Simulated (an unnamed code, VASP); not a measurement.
## CuO in VASP and in the unnamed code

INCAR

```
SYSTEM = CuO
PREC = Accurate
ENCUT = 820
EDIFF = 1E-6
ISMEAR = -1
SIGMA = 0.05
LREAL = .FALSE.
LASPH = .TRUE.
NELM = 120
ALGO = Normal
ISIF = 2
LWAVE = .FALSE.
LCHARG = .FALSE.
GGA = CA
NBANDS = 33
GGA_COMPAT = .FALSE.
```

Contents of KPOINTS:

```
Automatic mesh
0
G
  9 9 5
  0 0 0
```

POSCAR

```
CuO
1.0
    1.9909680000     -2.1535500000      0.0000000000
    1.9909680000      2.1535500000      0.0000000000
    0.0000000000      0.0000000000      5.1559280000
Cu O
2 2
Direct
    0.5000000000      0.0000000000      0.0000000000
    0.0000000000      0.5000000000      0.5000000000
    0.5000000000      0.5000000000      0.2500000000
    0.5000000000      0.5000000000      0.7500000000
```

File input.yaml:

```yaml
crystal:
  lattice:
    - [1.990968, -2.15355, 0.0]
    - [1.990968, 2.15355, 0.0]
    - [0.0, 0.0, 5.155928]
  atoms:
    - { symbol: Cu, position: [0.5, 0.0, 0.0] }
    - { symbol: Cu, position: [0.0, 0.5, 0.5] }
    - { symbol: O, position: [0.5, 0.5, 0.25] }
    - { symbol: O, position: [0.5, 0.5, 0.75] }
hamiltonian:
  xc: lda
  pseudopotentials: { kind: paw }
kpoints:
  mp_grid: { grid: [9, 9, 5] }
scf:
  occupations: { method: fermi_dirac, width: 0.05 }
output:
  forces: true
  stress: true
  eigenvalues: true
```

Alike in both runs: task single point; functional LDA; k mesh 9 × 9 × 5; occupations fermi-dirac, width 0.05 eV; no spin polarisation.

|  | VASP | unnamed code |
| --- | --- | --- |
| version | VASP 6.6.1 | unnamed code |
| potentials or method | VASP PAW LDA potentials, release 64 (Cu_sv_GW, O) | unnamed-code PAW |
| plane-wave cutoff (eV) | 820 | 420 |
| valence electrons in the cell | 50 | 50 |

VASP gave:

- gap on the k mesh at the Fermi level (eV): none
- pressure (GPa): -12.5
- traceless stress, the component that is largest in VASP (GPa): -2.59

Q: What did the unnamed code give for the same quantities?

A: gap on the k mesh at the Fermi level (eV): none; pressure (GPa): -12.2; traceless stress, the component that is largest in VASP (GPa): -2.79.

LDA's correlation is that of Perdew and Zunger in VASP and of Perdew and Wang (1992) in the unnamed code. A gap of «none» marks a metal or a gap that the smearing closes.

Run times:

|  | VASP | unnamed code |
| --- | --- | --- |
| wall time | not given | 2.3 s |
| run on | 1 core | 2 threads |
| processor | Intel Xeon 6975P-C (Granite Rapids) | Arm Neoverse V2 |
| launch command | `mpirun -np 1 vasp_std > vasp.out` | `dft run input.yaml --threads 2 --pin off --max-ram 5632MiB --backend cpu --events-out ev --progress --plain --runs-dir out` |

Each time is that of a single run on a shared host, so it is rough. A time includes anything else that the run computed. The unnamed code was a development build. These times show the scale of the cost.
